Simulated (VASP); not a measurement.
A run of VASP 6.6.1:

The input INCAR:

```
PREC     = Accurate       # precision mode
ENCUT    = 520            # plane-wave cutoff, eV
EDIFF    = 1E-6           # SCF threshold, eV
ISMEAR   = 0              # smearing method
SIGMA    = 0.1            # smearing width, eV
LREAL    = False          # projectors in reciprocal space
LASPH    = True           # aspherical terms in the spheres
NELM     = 120            # most SCF steps
ALGO     = Normal         # electronic algorithm
ISIF     = 2              # what is computed and relaxed
LWAVE    = False          # write WAVECAR
LCHARG   = True           # write CHGCAR
LDIPOL   = True         
IDIPOL   = 3            
DIPOL    = 0.5 0.5 0.335
GGA      = PE             # functional
LELF     = True           # ELF
LVHAR    = True         
LVACPOTAV= True         
NBANDS   = 14             # bands
GGA_COMPAT= False        
NELMDL   = -8
```

The input KPOINTS:

```
Automatic mesh
0
Gamma
  9 9 1
```

Contents of POSCAR:

```
Al3C
1.0
    2.8567582918      0.0000000000      0.0000000000
    0.0000000000      2.8567582918      0.0000000000
    0.0000000000      0.0000000000     19.6746954317
Al C
3 1
Direct
    0.5000000000      0.5000000000      0.2033068321
    0.0000000000      0.0000000000      0.3092728609
    0.5000000000      0.5000000000      0.4154928578
    1.0000000000      1.0000000000      0.4112085309
```

Potentials or basis: VASP PAW PBE potentials, release 64 (Al, C).

Run with:

```sh
$ cat potpaw_PBE.64/Al/POTCAR potpaw_PBE.64/C/POTCAR > POTCAR
$ mpirun -np 1 vasp_std > vasp.out
```

Hardware: 1 thread of Intel(R) Xeon(R) Processor (Emerald Rapids), on a shared host.

Question: How long does it take, and how much memory?

Answer: Wall time 59 s on 1 thread of Intel(R) Xeon(R) Processor (Emerald Rapids), with other jobs on the host, peak memory 0.27 GiB. Counts: scf iterations 28, k points 15.
